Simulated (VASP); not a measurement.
# CoCN (R3m) in VASP: single point with LDA

Aim: the single point of CoCN with LDA.

Everything below comes from runs of VASP 6.6.1. Logs are shortened: lines on timing, memory, paths and dates and some standing lists are left out, and cuts for length are marked.

## (1) The cell of the first run

It takes space group R3m (No. 160, trigonal). Conventional cell: a = 2.804 Å, b = 2.804 Å, c = 10.821 Å, α = 90.00°, β = 90.00°, γ = 120.00°. Co (site symmetry 3m) has 3 N at 1.99 Å and 3 C at 2.00 Å within 2.6 Å. Within 1.7 Å of C (site symmetry 3m) lie 1 N at 1.27 Å. N (site symmetry 3m) has 1 C at 1.27 Å within 1.7 Å.

## (2) Single point, LDA

INCAR reads:

```
SYSTEM = CoCN
PREC = Accurate
ENCUT = 700
EDIFF = 1E-6
ISMEAR = 0
SIGMA = 0.1
LREAL = .FALSE.
LASPH = .TRUE.
NELM = 120
ALGO = Normal
ISIF = 2
LWAVE = .FALSE.
LCHARG = .TRUE.
GGA = CA
LELF = .TRUE.
LVHAR = .TRUE.
NBANDS = 20
GGA_COMPAT = .FALSE.
```

KPOINTS reads:

```
Automatic mesh
0
G
  6 6 6
  0 0 0
```

POSCAR reads:

```
CoCN
1.0
    1.4019882300      0.8094382820      3.6070378002
   -1.4019882300      0.8094382820      3.6070378002
    0.0000000000     -1.6188765640      3.6070378002
Co C N
1 1 1
Direct
    0.9974950000      0.9974950000      0.9974950000
    0.5551223300      0.5551223300      0.5551223300
    0.4381660000      0.4381660000      0.4381660000
```

Potentials or basis: VASP PAW LDA potentials, release 64 (Co_sv, C, N).

The run is started by

```sh
> cat potpaw_LDA.64/Co_sv/POTCAR potpaw_LDA.64/C/POTCAR potpaw_LDA.64/N/POTCAR > POTCAR
> mpirun -np 1 vasp_std > vasp.out
```

OUTCAR:

```text
SYSTEM = CoCN
   PREC = Accurate
   ENCUT = 700
   EDIFF = 1E-6
   ISMEAR = 0
   LREAL = .FALSE.
   LASPH = .TRUE.
   NELM = 120
   ISIF = 2
   GGA = CA

 ion  position               nearest neighbor table
   1  0.997  0.997  0.997-   3 1.99   3 1.99   3 1.99   2 2.00   2 2.00   2 2.00
   2  0.555  0.555  0.555-   3 1.27   1 2.00   1 2.00   1 2.00
   3  0.438  0.438  0.438-   2 1.27   1 1.99   1 1.99   1 1.99

  LATTYP: Found a trigonal (rhomboedric) cell.
 ALAT       =     3.9536670347
 COS(alpha) =     0.7485112584

  Lattice vectors:

 A1 = (   1.4019882300,   0.8094382820,   3.6070378002)
 A2 = (  -1.4019882300,   0.8094382820,   3.6070378002)
 A3 = (   0.0000000000,  -1.6188765640,   3.6070378002)

Analysis of symmetry for initial positions (statically):
=====================================================================
 Subroutine PRICEL returns:
 Original cell was already a primitive cell.

 Routine SETGRP: Setting up the symmetry group for a
 trigonal (rhombohedral) supercell.

 Subroutine GETGRP returns: Found  6 space group operations
 (whereof  6 operations were pure point group operations)
 out of a pool of 12 trial point group operations.

The static configuration has the point symmetry C_3v.

Analysis of symmetry for dynamics (positions and initial velocities):
=====================================================================
 Subroutine PRICEL returns:
 Original cell was already a primitive cell.

 Routine SETGRP: Setting up the symmetry group for a
 trigonal (rhombohedral) supercell.

 Subroutine GETGRP returns: Found  6 space group operations
 (whereof  6 operations were pure point group operations)
 out of a pool of 12 trial point group operations.

The dynamic configuration has the point symmetry C_3v.

 Subroutine INISYM returns: Found  6 space group operations
 (whereof  6 operations are pure point group operations),
 and found     1 'primitive' translations

----------------------------------------------------------------------------------------

                                     Primitive cell

  volume of cell :      24.5601

  direct lattice vectors                    reciprocal lattice vectors
     1.401988230  0.809438282  3.607037800     0.356636375  0.205904107  0.092411932
    -1.401988230  0.809438282  3.607037800    -0.356636375  0.205904107  0.092411932
     0.000000000 -1.618876564  3.607037800     0.000000000 -0.411808214  0.092411932

  length of vectors
     3.953667035  3.953667035  3.953667035     0.422049725  0.422049725  0.422049725

  position of ions in fractional coordinates (direct lattice)
     0.997495000  0.997495000  0.997495000
     0.555122330  0.555122330  0.555122330
     0.438166000  0.438166000  0.438166000

  ion indices of the primitive-cell ions
   primitive index   ion index
                 1           1
                 2           2
                 3           3

----------------------------------------------------------------------------------------

 KPOINTS: Automatic mesh

Automatic generation of k-mesh.
 Grid dimensions read from file:
 generate k-points for:    6    6    6

 Generating k-lattice:

  Cartesian coordinates                     Fractional coordinates (reciprocal lattice)
     0.059439396  0.034317351  0.015401989     0.166666667 -0.000000000  0.000000000
    -0.059439396  0.034317351  0.015401989    -0.000000000  0.166666667  0.000000000
     0.000000000 -0.068634702  0.015401989     0.000000000  0.000000000  0.166666667

  Length of vectors
     0.070341621  0.070341621  0.070341621

  Shift w.r.t. Gamma in fractional coordinates (k-lattice)
     0.000000000  0.000000000  0.000000000

 Subroutine IBZKPT returns following result:
 ===========================================

 Found     32 irreducible k-points:

 Following reciprocal coordinates:
            Coordinates               Weight
  0.000000  0.000000  0.000000      1.000000
  0.166667  0.000000 -0.000000      6.000000
  0.333333 -0.000000 -0.000000      6.000000
  0.500000  0.000000 -0.000000      3.000000
  0.166667  0.166667 -0.000000      6.000000
  0.333333  0.166667 -0.000000     12.000000
[... 16 lines left out ...]
  0.500000  0.500000  0.166667      6.000000
 -0.333333  0.500000  0.166667     12.000000
 [... further k-points ...]
   k-points           NKPTS =     32   k-points in BZ     NKDIM =     32   number of bands    NBANDS=     20
   number of dos      NEDOS =    301   number of ions     NIONS =      3
   total plane-waves  NPLWV =  46656
   dimension x,y,z NGX =    36 NGY =   36 NGZ =   36
   dimension x,y,z NGXF=    72 NGYF=   72 NGZF=   72
   ions per type =               1   1   1
   NGX,Y,Z   is equivalent  to a cutoff of  15.14, 15.14, 15.14 a.u.
   NGXF,Y,Z  is equivalent  to a cutoff of  30.27, 30.27, 30.27 a.u.
 SYSTEM =  CoCN
   PREC   = accura    normal or accurate (medium, high low for compatibility)
   ISTART =      0    job   : 0-new  1-cont  2-samecut
   ICHARG =      2    charge: 1-file 2-atom 10-const
   ISPIN  =      1    spin polarized calculation?
   LNONCOLLINEAR =      F non collinear calculations
   LSORBIT =      F    spin-orbit coupling
   LASPH  =      T    aspherical Exc in radial PAW
   ENCUT  =  700.0 eV  51.45 Ry    7.17 a.u.   8.53  8.53  8.53*2*pi/ulx,y,z
   NELM   =    120;   NELMIN=  2; NELMDL= -5     # of ELM steps
   EDIFF  = 0.1E-05   stopping-criterion for ELM
   LREAL  =      F    real-space projection
   EDIFFG = 0.1E-04   stopping-criterion for IOM
   NSW    =      0    number of steps for IOM
   IBRION =     -1    ionic relax: 0-MD 1-quasi-New 2-CG
   NFREE  =      0    steps in history (QN), initial steepest desc. (CG)
   ISIF   =      2    stress and relaxation
   ISYM   =      2    0-nonsym 1-usesym 2-fastsym
   POTIM  = 0.5000    time-step for ionic-motion
   TEBEG  =    0.0;   TEEND  =   0.0 temperature during run
   PSTRESS=    0.0 pullay stress
   NELECT =      26.0000    total number of electrons
   NUPDOWN=      -1.0000    fix difference up-down
   EMIN   =  10.00;   EMAX   =-10.00  energy-range for DOS
   EFERMI =   0.00;   METHOD = LEGACY
   ISMEAR =     0;   SIGMA  =   0.10  broadening in eV -4-tet -1-fermi 0-gaus
   EFERMI_NEDOS =   21; number of points for ismear=-14 and -15
   IALGO  =     38    algorithm
   IMIX   =      4    mixing-type and parameters
     AMIX     =   0.40;   BMIX     =  1.00
     AMIX_MAG =   1.60;   BMIX_MAG =  1.00
  volume/ion in A,a.u.               =       8.19        55.25
  Fermi-wavevector in a.u.,A,eV,Ry     =   1.668486  3.152982 37.876523  2.783846
  Thomas-Fermi vector in A             =   2.754325
   LORBIT       =      0    0 simple, 1 ext, 2 COOP (PROOUT), +10 PAW based schemes
   GGA     = CA    functional components
   LHFCALC =     F    Hartree Fock is set to
   AEXX    =    0.0000 exact exchange contribution
   IVDW    =     0    specifies the selected vdW correction
   LEPSILON=     F    determine dielectric tensor
   LRPA    =     F    only Hartree local field effects (RPA)
 non-spin polarized calculation
 Gauss-broadening in eV      SIGMA  =   0.10
  energy-cutoff  :      700.00
  volume of cell :       24.56
 maximum number of plane-waves:      1044
 NGX is ok and might be reduce to    36
   NGX = 17   NGY = 17   NGZ = 17

 number of electron      25.9999993 magnetization

 Free energy of the ion-electron system (eV)
  ---------------------------------------------------
  ext. energy  EPLUGINS =         0.00000000
  ---------------------------------------------------
  free energy    TOTEN  =       -26.74616077 eV

  energy without entropy =      -26.73677556  energy(sigma->0) =      -26.74146816

 E-fermi :   8.7970     XC(G=0): -13.3416

 val. band max:        8.7431254854   @ k =   0.3333  -0.0000  -0.0000
 cond. band min:       8.7975668283   @ k =   0.1667   0.1667  -0.0000
 fundamental gap:      0.0544413429
 Fermi energy:         8.7969645836

 k-point     1 :       0.0000    0.0000    0.0000
  band No.  band energies     occupation
      1     -85.4048      2.00000
      2     -49.2740      2.00000
      3     -49.2740      2.00000
      4     -49.1849      2.00000
      5     -10.5695      2.00000
      6      -0.5107      2.00000
[... 12 lines left out ...]
     19      23.0922      0.00000
     20      27.4514      0.00000

 k-point     2 :       0.1667    0.0000   -0.0000
  band No.  band energies     occupation
      1     -85.4027      2.00000
      2     -49.2943      2.00000
      3     -49.2791      2.00000
      4     -49.1823      2.00000
      5     -10.2190      2.00000
      6      -0.5724      2.00000
[... 12 lines left out ...]
     19      22.6790      0.00000
     20      23.7846      0.00000

 k-point     3 :       0.3333   -0.0000   -0.0000
  band No.  band energies     occupation
      1     -85.3986      2.00000
      2     -49.3337      2.00000
      3     -49.2887      2.00000
      4     -49.1768      2.00000
      5      -9.4077      2.00000
      6      -0.7128      2.00000
[... 12 lines left out ...]
     19      22.8163      0.00000
     20      23.7136      0.00000

 k-point     4 :       0.5000    0.0000   -0.0000
  band No.  band energies     occupation
      1     -85.3965      2.00000
      2     -49.3536      2.00000
      3     -49.2936      2.00000
      4     -49.1740      2.00000
      5      -8.9202      2.00000
      6      -0.8050      2.00000
[... 12 lines left out ...]
     19      22.8579      0.00000
     20      23.9368      0.00000

 k-point     5 :       0.1667    0.1667   -0.0000
  band No.  band energies     occupation
      1     -85.4027      2.00000
      2     -49.2942      2.00000
      3     -49.2792      2.00000
      4     -49.1825      2.00000
      5     -10.1903      2.00000
      6      -1.0452      2.00000
[... 12 lines left out ...]
     19      22.5718      0.00000
     20      23.8999      0.00000

 k-point     6 :       0.3333    0.1667   -0.0000
  band No.  band energies     occupation
      1     -85.3996      2.00000
      2     -49.3201      2.00000
      3     -49.2904      2.00000
      4     -49.1785      2.00000
      5      -9.6019      2.00000
      6      -1.0207      2.00000
[... 12 lines left out ...]
     19      22.3067      0.00000
     20      23.6264      0.00000

 k-point     7 :       0.5000    0.1667   -0.0000
  band No.  band energies     occupation
      1     -85.3965      2.00000
      2     -49.3435      2.00000
      3     -49.3039      2.00000
      4     -49.1741      2.00000
      5      -8.9484      2.00000
      6      -0.7105      2.00000
[... 12 lines left out ...]
     19      23.1783      0.00000
     20      23.8646      0.00000
[... 277 lines left out ...]
 k-point    20 :       0.5000    0.3333    0.1667
  band No.  band energies     occupation
      1     -85.3996      2.00000
      2     -49.3201      2.00000
      3     -49.2903      2.00000
      4     -49.1788      2.00000
      5      -9.4723      2.00000
      6      -1.8720      2.00000
[... 12 lines left out ...]
     19      21.9250      0.00000
     20      24.8175      0.00000

 k-point    21 :      -0.3333    0.3333    0.1667
  band No.  band energies     occupation
      1     -85.3965      2.00000
      2     -49.3434      2.00000
      3     -49.3039      2.00000
      4     -49.1744      2.00000
      5      -8.9279      2.00000
      6      -0.8252      2.00000
[... 12 lines left out ...]
     19      22.2282      0.00000
     20      24.5888      0.00000

 k-point    22 :      -0.1667    0.3333    0.1667
  band No.  band energies     occupation
      1     -85.3965      2.00000
      2     -49.3434      2.00000
      3     -49.3040      2.00000
      4     -49.1742      2.00000
      5      -8.9946      2.00000
      6      -0.2700      2.00000
[... 12 lines left out ...]
     19      23.0030      0.00000
     20      24.4048      0.00000

 k-point    23 :       0.5000    0.5000    0.1667
  band No.  band energies     occupation
      1     -85.3986      2.00000
      2     -49.3337      2.00000
      3     -49.2890      2.00000
      4     -49.1775      2.00000
      5      -9.2922      2.00000
      6      -1.5710      2.00000
[... 12 lines left out ...]
     19      23.1302      0.00000
     20      25.5246      0.00000

 k-point    24 :      -0.3333    0.5000    0.1667
  band No.  band energies     occupation
      1     -85.3965      2.00000
      2     -49.3434      2.00000
      3     -49.3040      2.00000
      4     -49.1745      2.00000
      5      -8.9411      2.00000
      6      -0.7488      2.00000
[... 12 lines left out ...]
     19      23.0605      0.00000
     20      24.6748      0.00000

 [... further k-points ...]
[... 5 lines left out ...]
  --------------------------------------------------------------------------------------
  -------------------------------------------------------------------------------------
  Total       -2.5965615     -2.5965615     -2.7429084      0.0000000      0.0000000      0.0000000
  in kB     -169.3866372   -169.3866372   -178.9335711      0.0000000      0.0000000      0.0000000
  external PRESSURE =    -172.5689485 kB  Pullay stress =       0.0000000 kB

 VOLUME and BASIS-vectors are now :
 -----------------------------------------------------------------------------
  energy-cutoff  :      700.00
  volume of cell :       24.56
      direct lattice vectors                 reciprocal lattice vectors
     1.401988230  0.809438282  3.607037800     0.356636375  0.205904107  0.092411932
    -1.401988230  0.809438282  3.607037800    -0.356636375  0.205904107  0.092411932
     0.000000000 -1.618876564  3.607037800     0.000000000 -0.411808214  0.092411932

 POSITION                                       TOTAL-FORCE (eV/Angst)
 -----------------------------------------------------------------------------------
      0.00000      0.00000     10.79401         0.000000      0.000000      0.106574
      0.00000      0.00000      6.00704         0.000000     -0.000000      0.181114
      0.00000      0.00000      4.74144         0.000000     -0.000000     -0.287687
 -----------------------------------------------------------------------------------
    total drift:                               -0.000000     -0.000000      0.000169

  FREE ENERGIE OF THE ION-ELECTRON SYSTEM (eV)
  ---------------------------------------------------
  free  energy   TOTEN  =       -26.7461607685 eV

  energy  without entropy=      -26.7367755567  energy(sigma->0) =      -26.74146816
```

Run time: 1.7 min. Hardware: 1 thread of AMD EPYC, shared host; peak memory 0.15 GiB.

What came out:

```yaml
Free_energy: -26.7462 eV
Pressure: -17.3 GPa
Largest_force: 0.288 eV/Å
Band_gap_on_the_k_mesh: zero (bands 13 and 14 overlap by 2.17 eV)
```

Forces in eV/Å, atoms in the order of the input:
```
Co   0.000  0.000  0.107
C    0.000  0.000  0.181
N    0.000  0.000 -0.288
```

Levels at points of the mesh, in eV from the Fermi level:
| k point | band 11 | band 12 | band 13 | band 14 | band 15 | band 16 |
| --- | --- | --- | --- | --- | --- | --- |
| (0.00, 0.00, 0.00) | -2.24 | -1.47 | -1.45 | -1.45 | 6.41 | 6.41 |
| (0.50, 0.00, 0.00) | -0.73 | -0.50 | 0.08 | 0.64 | 1.73 | 2.58 |
| (0.50, 0.50, 0.00) | -2.60 | -1.68 | -0.72 | 0.43 | 3.25 | 6.17 |
| (0.50, 0.50, 0.50) | -1.45 | -1.45 | 0.73 | 0.73 | 4.60 | 4.60 |

Caveat: the k points lie up to 0.44 Å⁻¹ apart, too coarse for converged energies and pressures of a metal; the run has no spin polarisation.

The gap in the log of VASP goes by the Fermi energy; the results here count the filled bands.